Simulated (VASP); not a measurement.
Input of a VASP 6.6.1 run:

File INCAR:

```
PREC     = Accurate       # precision mode
ENCUT    = 600            # plane-wave cutoff, eV
EDIFF    = 1E-6           # SCF threshold, eV
ISMEAR   = 0              # smearing method
SIGMA    = 0.05           # smearing width, eV
LREAL    = F              # projectors in reciprocal space
LASPH    = T              # aspherical terms in the spheres
NELM     = 120            # most SCF steps
ALGO     = Normal         # electronic algorithm
ISIF     = 2              # what is computed and relaxed
LWAVE    = F              # write WAVECAR
LCHARG   = F              # write CHGCAR
GGA      = PE             # functional
NBANDS   = 26             # bands
GGA_COMPAT= F
```

File KPOINTS:

```
Automatic mesh
0
Gamma
  9 9 6
```

The input POSCAR:

```
ZnO
1.0
    3.2797238684      0.0000000000      0.0000000000
   -1.6398619342      2.8403241874      0.0000000000
    0.0000000000      0.0000000000      5.1704345937
Zn O
2 2
Direct
    0.3333333333      0.6666666667      0.0014815949
    0.6666666667      0.3333333333      0.5014815949
    0.3333333333      0.6666666667      0.3806184051
    0.6666666667      0.3333333333      0.8806184051
```

Potentials or basis: VASP PAW PBE potentials, release 64 (Zn, O).

Command:

```console
$ cat potpaw_PBE.64/Zn/POTCAR potpaw_PBE.64/O/POTCAR > POTCAR
$ mpirun -np 1 vasp_std > vasp.out
```

**Question.** What does it give for the largest force?

**Answer.** 0.227 eV/Å.

**Question.** What does it give for the band gap on the k mesh?

**Answer.** 0.79 eV.

Forces on the atoms (eV/Å):
```
Zn   0.000  0.000 -0.227
Zn   0.000  0.000 -0.227
O    0.000  0.000  0.227
O    0.000  0.000  0.227
```

Caveat: semilocal functionals underestimate gaps, and a narrow one can read as zero.

The PBE single point behind this (4 atoms in its input) took 84 s of wall time on one MPI rank of Intel Xeon (Emerald Rapids). The host was shared with other jobs.
